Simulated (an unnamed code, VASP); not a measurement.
# One calculation of TaN, two programs

Contents of INCAR:

```
  PREC = Accurate
  ENCUT = 700
  EDIFF = 1E-6
  ISMEAR = 0
  SIGMA = 0.15
  LREAL = False
  LASPH = True
  NELM = 120
  ALGO = Normal
  ISIF = 2
  LWAVE = False
  LCHARG = False
  GGA = PS
  NBANDS = 16
  GGA_COMPAT = False
```

The input KPOINTS:

```
regular mesh
0
Gamma
  18 18 18
```

Contents of POSCAR:

```
TaN
1.0
    0.0000000000      2.1790000000      2.1790000000
    2.1790000000      0.0000000000      2.1790000000
    2.1790000000      2.1790000000      0.0000000000
Ta N
1 1
Direct
    0.5028682882      0.5028682882      0.4971317118
    0.0000000000      0.0000000000      0.0000000000
```

Input for the unnamed code:

```yaml
crystal:
  lattice:
    - [0.0, 2.179, 2.179]
    - [2.179, 0.0, 2.179]
    - [2.179, 2.179, 0.0]
  atoms:
    - { symbol: Ta, position: [0.5028682882, 0.5028682882, 0.4971317118] }
    - { symbol: "N", position: [0.0, 0.0, 0.0] }
basis:
  ecutwfc: 420
kpoints:
  mp_grid: { grid: [18, 18, 18] }
hamiltonian:
  xc: pbesol
scf:
  occupations: { method: gaussian, width: 0.15 }
output:
  forces: true
  stress: true
  eigenvalues: true
  write_density: true
  write_potential: true
  elf: true
  volumetric_format: npy
```

Change from the starting cell: all Ta atoms moved +0.013 Å, as atom 1 along Cartesian [0 0 1].

Alike in both runs: task single point; functional PBEsol; k mesh 18 × 18 × 18; occupations gaussian, width 0.15 eV; no spin polarisation.

```csv
,VASP,unnamed code
version,VASP 6.6.1,unnamed code
potentials or method,"VASP PAW PBE potentials, release 64 (Ta_sv_GW, N)","scalar-relativistic, plane waves, PAW"
plane-wave cutoff (eV),700,420
valence electrons in the cell,18,18
```

```tsv
	VASP	unnamed code	unnamed code less VASP
gap on the k mesh at the Fermi level (eV)	none	none	-
pressure (GPa)	4.5	4.5	-0.04
traceless stress, the component that is largest in VASP (GPa)	0.06	0.06	0.000
rms of the force components (eV/Å)	0.063	0.063	-0.0005
```

VASP's potentials were made for PBE, not for PBEsol. Atom by atom the forces differ by 0.000 eV/Å (rms over components). A gap of «none» marks a metal or a gap that the smearing closes. The functional is the same, so the differences come from potentials, cutoffs and numerics.

Spin-orbit coupling is off throughout.

Run times:

- unnamed code: 29 s of wall time on 1 thread of an Intel Xeon at 2.7 GHz, started by `dft run input.yaml --threads 1 --pin off --max-ram 2560MiB --backend cpu --events-out ev --progress --plain --runs-dir out`.

Each time is that of a single run on a shared host, so it is rough. A time includes anything else that the run computed. The unnamed code was a development build. These times show the scale of the cost.
